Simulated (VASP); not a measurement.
**TiH3Br: single point with PBE**

TiH3Br:

```xyz
10
Lattice="5.2421 0.0000 0.0000 -2.6211 4.5398 0.0000 0.0000 0.0000 5.4936" Properties=species:S:1:pos:R:3 pbc="T T T"
Ti    0.0000    0.0000    2.7468
Ti    0.0000    0.0000    0.0000
H     2.6211    3.3239    4.1203
H     1.0530    0.6080    4.1203
H    -1.5681    3.9319    1.3734
H     4.1891    0.6080    4.1203
H     1.5681    3.9319    1.3734
H     0.0000    1.2159    1.3734
Br    2.6211    1.5133    1.3735
Br    0.0000    3.0266    4.1201
```

The cell was generated, and may not be a known phase.

| Quantity | Value |
| --- | --- |
| Program | VASP 6.6.1 |
| Task | single point |
| Functional | PBE |
| Potentials or basis | VASP PAW PBE potentials, release 64 (Ti_sv, H, Br) |
| Cutoff | 520 eV |
| k mesh | 6 × 6 × 4 |
| Occupations | gaussian, width 0.1 eV |
| Spin | collinear spin |
| Starting moments | [-1.0, 1.0, 0.0, 0.0, 0.0, 0.0, 0.0, 0.0, 0.0, 0.0] μB |

```
Pressure                                              : 0.0 GPa
Largest force                                         : 0.007 eV/Å
Band gap on the k mesh                                : zero (filled and empty bands overlap)
Net moment                                            : 0.00 μB per cell
Valence electrons inside the program's atomic spheres : Ti 10.15; H 0.56; Br 4.77
```

Forces on the atoms (eV/Å):
```
Ti   0.000  0.000  0.000
Ti   0.000  0.000  0.000
H    0.000 -0.007  0.000
H    0.006  0.003  0.000
H    0.006 -0.003  0.000
H   -0.006  0.003  0.000
H   -0.006 -0.003  0.000
H    0.000  0.007  0.000
Br   0.000  0.000  0.000
Br   0.000  0.000  0.000
```

Stress tensor (GPa, compression positive):
```
-0.07  0.00  0.00
 0.00 -0.07  0.00
 0.00  0.00  0.08
```

Levels at points of the mesh, in eV from the Fermi level:
Spin up:
| k point | band 19 | band 20 | band 21 | band 22 | band 23 | band 24 | band 25 | band 26 |
| --- | --- | --- | --- | --- | --- | --- | --- | --- |
| (0.00, 0.00, 0.00) | -3.41 | -2.08 | -1.20 | -1.20 | -0.51 | 0.41 | 0.41 | 0.95 |
| (0.50, 0.00, 0.00) | -2.40 | -2.23 | -0.11 | -0.07 | 0.08 | 0.56 | 0.60 | 0.74 |
| (0.00, 0.00, 0.50) | -3.03 | -3.03 | -2.76 | -2.76 | 0.91 | 0.91 | 0.91 | 0.91 |
| (0.50, 0.00, 0.50) | -1.88 | -1.88 | -1.37 | -1.37 | 0.48 | 0.48 | 0.66 | 0.66 |
Spin down:
| k point | band 20 | band 21 | band 22 | band 23 | band 24 | band 25 |
| --- | --- | --- | --- | --- | --- | --- |
| (0.00, 0.00, 0.00) | -2.08 | -1.20 | -1.20 | -0.51 | 0.41 | 0.41 |
| (0.50, 0.00, 0.00) | -2.23 | -0.11 | -0.07 | 0.08 | 0.56 | 0.60 |
| (0.00, 0.00, 0.50) | -3.03 | -2.76 | -2.76 | 0.91 | 0.91 | 0.91 |
| (0.50, 0.00, 0.50) | -1.88 | -1.37 | -1.37 | 0.48 | 0.48 | 0.66 |

Wall time 6.7 min on 1 thread of Intel(R) Xeon(R) 6975P-C (Granite Rapids), with other jobs on the host, peak memory 0.39 GiB.
